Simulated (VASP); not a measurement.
# CdAs2C: single point with PBE

CdAs2C:

```
Cd C As
1.0
     1.52927    0.88292    9.46718
    -1.52927    0.88292    9.46718
     0.00000   -1.76585    9.46718
Cd C As
1 1 2
Direct
  0.97406 0.97406 0.97406
  0.49325 0.49325 0.49325
  0.42313 0.42313 0.42313
  0.85956 0.85956 0.85956
```

- Program: VASP 6.6.1
- Task: single point
- Functional: PBE
- Potentials or basis: VASP PAW PBE potentials, release 64 (Cd, C, As)
- Cutoff: 520 eV
- k mesh: 8 × 8 × 8
- Occupations: fermi-dirac, width 0.02 eV
- Spin: no spin polarisation

```yaml
Pressure: 0.4 GPa
Largest_force: 0.115 eV/Å
Band_gap_on_the_k_mesh: zero (bands 13 and 14 overlap by 2.57 eV)
```

Forces on the atoms (eV/Å):
```
Cd   0.000  0.000  0.001
C    0.000  0.000 -0.042
As   0.000  0.000 -0.073
As   0.000  0.000  0.115
```

Stress tensor (GPa, compression positive):
```
0.38 0.00 0.00
0.00 0.38 0.00
0.00 0.00 0.54
```

Levels at points of the mesh, in eV from the Fermi level:
```
           k point  band 10  band 11  band 12  band 13  band 14  band 15  band 16  band 17
(0.00, 0.00, 0.00)    -4.32    -2.42    -2.42     1.32     2.65     3.54     3.63     3.63
(0.50, 0.00, 0.00)    -5.02    -4.60    -3.13    -0.83     0.40     0.50     1.61     2.50
(0.50, 0.50, 0.00)    -4.96    -4.60    -3.06    -1.23    -0.04     0.94     1.62     3.00
(0.50, 0.50, 0.50)    -2.75    -2.42    -2.42    -0.50     2.65     3.63     3.63     4.83
```

Run time: 6.4 min on 1 thread of Intel(R) Xeon(R) 6975P-C (Granite Rapids) (shared host), peak memory 0.78 GiB.
